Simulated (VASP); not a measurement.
**RePd3: single point with LDA**

The system is RePd3.

```
CELL_PARAMETERS angstrom
3.83258 0.00000 0.00000
0.00000 3.83258 0.00000
0.00000 0.00000 3.83258
ATOMIC_POSITIONS crystal
Re 0.00000 0.00000 0.00000
Pd 0.00000 0.50000 0.50000
Pd 0.50000 0.00000 0.50000
Pd 0.50000 0.50000 0.00000
```

```json
{"Program": "VASP 6.6.1", "Task": "single point", "Functional": "LDA", "Potentials or basis": "VASP PAW LDA potentials, release 64 (Re, Pd)", "Cutoff": "600 eV", "k mesh": "5 × 5 × 5", "Occupations": "methfessel-paxton, width 0.05 eV", "Spin": "no spin polarisation", "Dipole correction": "no", "Further INCAR settings": "ALGO = Normal; EDIFF = 1e-06; NBANDS = 26"}
```

The pressure is 0.4 GPa and the band gap on the k mesh is zero (an odd number of electrons rules out a gap without spin polarisation).

Levels at points of the mesh, in eV from the Fermi level:
```
           k point  band 15  band 16  band 17  band 18  band 19  band 20  band 21  band 22
(0.00, 0.00, 0.00)    -0.57    -0.57     1.05     1.05     2.08     2.08     2.08     2.49
```

Wall time 11 s on 1 thread of Intel(R) Xeon(R) Processor (Emerald Rapids) (shared host), peak memory 0.16 GiB.

Caveat: spin-orbit coupling is left out, which moves the levels of the heavy elements.
